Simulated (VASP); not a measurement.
Write the native input for VASP 6.6.1 that does the following.

* Task: single point
* Functional: PBE
* Potentials or basis: VASP PAW PBE potentials, release 64 (Ca_sv, Ta_pv, O)
* Cutoff: 600 eV
* k mesh: 4 × 4 × 4
* Occupations: gaussian, width 0.2 eV
* Spin: no spin polarisation
* Dipole correction: no
* Further INCAR settings: ALGO = Normal; EDIFF = 1e-06; NBANDS = 38

The structure of CaTaO6 lies in POSCAR:

```
CaTaO6
1.0
    4.2029836961      0.0000000000      0.0000000000
    0.0000000000      4.2029836961      0.0000000000
    0.0000000000      0.0000000000      4.2029836961
Ca Ta O
1 1 6
Direct
    0.5000000000      0.5000000000      0.5000000000
    0.0000000000      0.0000000000      0.0000000000
    0.1969475599      0.0000000000      0.5000000000
    0.8030524401      0.0000000000      0.5000000000
    0.5000000000      0.1969475599      0.0000000000
    0.5000000000      0.8030524401      0.0000000000
    0.0000000000      0.5000000000      0.1969475599
    0.0000000000      0.5000000000      0.8030524401
```

The cell was generated, and may not be a known phase.

The input as run:

INCAR

```
SYSTEM = CaTaO6
  PREC = Accurate
  ENCUT = 600
  EDIFF = 1E-6
  ISMEAR = 0
  SIGMA = 0.2
  LREAL = .FALSE.
  LASPH = .TRUE.
  NELM = 120
  ALGO = Normal
  ISIF = 2
  LWAVE = .FALSE.
  LCHARG = .TRUE.
  GGA = PE
  LELF = .TRUE.
  LVHAR = .TRUE.
  NBANDS = 38
  GGA_COMPAT = .FALSE.
```

KPOINTS

```
Automatic mesh
0
G
  4 4 4
  0 0 0
```

Potentials or basis: VASP PAW PBE potentials, release 64 (Ca_sv, Ta_pv, O).

The run is started by

```sh
$ cat potpaw_PBE.64/Ca_sv/POTCAR potpaw_PBE.64/Ta_pv/POTCAR potpaw_PBE.64/O/POTCAR > POTCAR
$ mpirun -np 1 vasp_std > vasp.out
```

It gave:

The pressure is 0.5 GPa and the largest force is 0.044 eV/Å. The band gap on the k mesh is zero (an odd number of electrons rules out a gap without spin polarisation).

Caveat: the k points lie up to 0.37 Å⁻¹ apart, too coarse for converged energies and pressures of a metal; spin-orbit coupling is left out, which moves the levels of the heavy elements; an odd number of electrons without spin polarisation forces a metal; a magnetic or distorted state may lie lower.

It took 90 s on 1 thread of Intel Xeon 8481C (shared host), peak memory 0.22 GiB.
